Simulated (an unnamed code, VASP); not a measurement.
Ga: VASP beside the unnamed code

```xyz
1
Lattice="-1.4585 1.3916 2.2290 1.3916 -1.4585 2.2290 1.4164 1.4164 -2.2711" Properties=species:S:1:pos:R:3 pbc="T T T"
Ga    0.0000    0.0000    0.0000
```

Change from the starting cell: equal xy, yz and zx shear strains of -3 %, PAW files.

Alike in both runs: task electric field gradients; functional LDA; k mesh 14 × 14 × 16; occupations fermi-dirac, width 0.05 eV; no spin polarisation.

```csv
,VASP,unnamed code
version,VASP 6.6.1,unnamed code
potentials or method,"VASP PAW LDA potentials, release 64 (Ga_d)","PAW with the unnamed code's default frozen-core files, scalar-relativistic"
plane-wave cutoff (eV),520,420
valence electrons in the cell,13,13
```

```tsv
	VASP	unnamed code	unnamed code less VASP
pressure (GPa)	-1.4	-1.6	-0.12
traceless stress, the component that is largest in VASP (GPa)	-0.34	-0.31	+0.023
size of Vzz on the site where it differs most (V/Å²)	21.7	22.3	+0.61
```

LDA's correlation is that of Perdew and Zunger in VASP and of Perdew and Wang (1992) in the unnamed code.

Time and hardware:

- unnamed code: 6.4 s of wall time on 1 thread of an Intel Xeon 6975P-C (Granite Rapids), started by `dft run input.yaml --threads 1 --pin off --max-ram 3072MiB --backend cpu --events-out ev --progress --plain --runs-dir out`.

Each run was timed once on a shared host, so it is rough. A run may also have computed things that aren't shown. The unnamed code was a development build. These times show the scale of the cost.
